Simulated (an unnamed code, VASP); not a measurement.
**TaAl5N6: VASP beside the unnamed code**

The input INCAR:

```
PREC = Accurate ; ENCUT = 600
EDIFF = 1E-7 ; ISMEAR = 0
SIGMA = 0.1 ; LREAL = F
LASPH = T ; NELM = 60
ALGO = Normal ; ISIF = 3
LWAVE = F ; LCHARG = F
GGA = PE ; IBRION = 2
NSW = 90 ; EDIFFG = -0.04
```

KPOINTS

```
regular mesh
0
Gamma
  6 6 2
```

File POSCAR:

```
TaAl5N6
1.0
    3.3293049400      0.0000000000      0.0000000000
    0.0000000000      3.3293049400      0.0000000000
    0.0000000000      0.0000000000     14.1250445900
Ta Al N
1 5 6
Direct
    0.5000000000      0.5000000000      0.0000000000
    0.0000000000      0.0000000000      0.8333333300
    0.0000000000      0.0000000000      0.1666666700
    0.5000000000      0.5000000000      0.3333333300
    0.0000000000      0.0000000000      0.5000000000
    0.5000000000      0.5000000000      0.6666666700
    0.0000000000      0.0000000000      0.0000000000
    0.5000000000      0.5000000000      0.1666666700
    0.0000000000      0.0000000000      0.3333333300
    0.5000000000      0.5000000000      0.5000000000
    0.0000000000      0.0000000000      0.6666666700
    0.5000000000      0.5000000000      0.8333333300
```

Input for the unnamed code:

```yaml
crystal:
  lattice:
    - [3.32930494, 0.0, 0.0]
    - [0.0, 3.32930494, 0.0]
    - [0.0, 0.0, 14.12504459]
  atoms:
    - { symbol: Ta, position: [0.5, 0.5, 0.0] }
    - { symbol: Al, position: [0.0, 0.0, 0.83333333] }
    - { symbol: Al, position: [0.0, 0.0, 0.16666667] }
    - { symbol: Al, position: [0.5, 0.5, 0.33333333] }
    - { symbol: Al, position: [0.0, 0.0, 0.5] }
    - { symbol: Al, position: [0.5, 0.5, 0.66666667] }
    - { symbol: "N", position: [0.0, 0.0, 0.0] }
    - { symbol: "N", position: [0.5, 0.5, 0.16666667] }
    - { symbol: "N", position: [0.0, 0.0, 0.33333333] }
    - { symbol: "N", position: [0.5, 0.5, 0.5] }
    - { symbol: "N", position: [0.0, 0.0, 0.66666667] }
    - { symbol: "N", position: [0.5, 0.5, 0.83333333] }
basis:
  ecutwfc: 420
kpoints:
  mp_grid: { grid: [6, 6, 2] }
hamiltonian:
  xc: pbe
scf:
  occupations: { method: gaussian, width: 0.1 }
  lower_state_search: "off"
output:
  forces: true
  stress: true
  eigenvalues: true
relax:
  adjacent_minimum: "off"
  f_tol: 0.04
  max_steps: 70
  cell: { stress_tol: 0.4 }
```

Alike in both runs: task relaxation of cell and atoms; functional PBE; k mesh 6 × 6 × 2; occupations gaussian, width 0.1 eV; no spin polarisation.

```csv
,VASP,unnamed code
version,VASP 6.6.1,unnamed code
potentials or method,"VASP PAW PBE potentials, release 64 (Ta_pv, Al, N), cutoff 600 eV","scalar-relativistic, plane waves, PAW"
valence electrons in the cell,56,58
```

The unnamed code gave:

* gap on the k mesh at the Fermi level, each at its own relaxed structure (eV): none
* relaxed volume (Å³/atom): 9.03
* relaxed cell length with the largest relative difference (Å): 2.941

**Question.** Which values does VASP return?

**Answer.** gap on the k mesh at the Fermi level, each at its own relaxed structure (eV): none; relaxed volume (Å³/atom): 9.04; relaxed cell length with the largest relative difference (Å): 2.943.

A gap of «none» marks a metal or a gap that the smearing closes. VASP's potentials hold 56 valence electrons a cell and the unnamed code's 58, so a difference there can come from the potentials and not from the codes.

Spin-orbit coupling is off throughout. Noted on VASP's run: the volume moved by over 15 %.

Time and hardware:

|  | VASP | unnamed code |
| --- | --- | --- |
| wall time | not given | 86 s |
| run on | 1 core | 1 thread |
| processor | Intel Xeon Platinum 8488C (Sapphire Rapids) | Arm Neoverse V2 |
| launch command | `mpirun -np 1 vasp_std > vasp.out` | `dft run input.yaml --threads 1 --pin off --max-ram 2560MiB --backend cpu --events-out ev --progress --plain --runs-dir out` |

Each run was timed once on a shared host, so it is rough. The unnamed code's time covers its whole relaxation, of 10 steps. The unnamed code was a development build. These times show the scale of the cost.
